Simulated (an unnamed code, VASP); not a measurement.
**One calculation of SnO2, two programs**

```
Sn O
1.0
    -1.83421    1.83421    4.88711
     1.83421   -1.83421    4.88711
     1.83421    1.83421   -4.88711
Sn O
2 4
Direct
  0.00000 0.00000 0.00000
  0.75000 0.25000 0.50000
  0.79863 0.79863 0.00000
  0.20137 0.20137 0.00000
  0.95137 0.45137 0.50000
  0.54863 0.04863 0.50000
```

Alike in both runs: task single point; functional LDA; k mesh 8 × 8 × 8; occupations gaussian, width 0.1 eV; no spin polarisation.

```csv
,VASP,unnamed code
version,VASP 6.6.1,unnamed code
potentials or method,"VASP PAW LDA potentials, release 64 (Sn_d, O), cutoff 520 eV","scalar-relativistic, plane waves, PAW"
valence electrons in the cell,52,52
```

VASP gave:

| Item | Value |
| --- | --- |
| gap on the k mesh at the Fermi level (eV) | 3.78 |
| least direct gap on the mesh (eV) | 4.59 |
| rms of the force components (eV/Å) | 0.532 |

Estimate the unnamed code's values.

gap on the k mesh at the Fermi level (eV): 3.75; least direct gap on the mesh (eV): 4.55; rms of the force components (eV/Å): 0.504.

LDA's correlation is that of Perdew and Zunger in VASP and of Perdew and Wang (1992) in the unnamed code. Atom by atom the forces differ by 0.028 eV/Å (rms over components).

Cost of the runs:

|  | VASP | unnamed code |
| --- | --- | --- |
| wall time | not given | 7.6 s |
| run on | 1 core | 1 thread |
| processor | AMD EPYC 7R13 (Zen 3) | virtual AMD Turin (Zen 5) |
| launch command | `mpirun -np 1 vasp_std > vasp.out` | `dft run input.yaml --threads 1 --pin off --max-ram 2560MiB --backend cpu --events-out ev --progress --plain --runs-dir out` |

Each time is that of a single run on a shared host, so it is rough. A run may also have computed things that aren't shown. The unnamed code was a development build. These times show the scale of the cost.
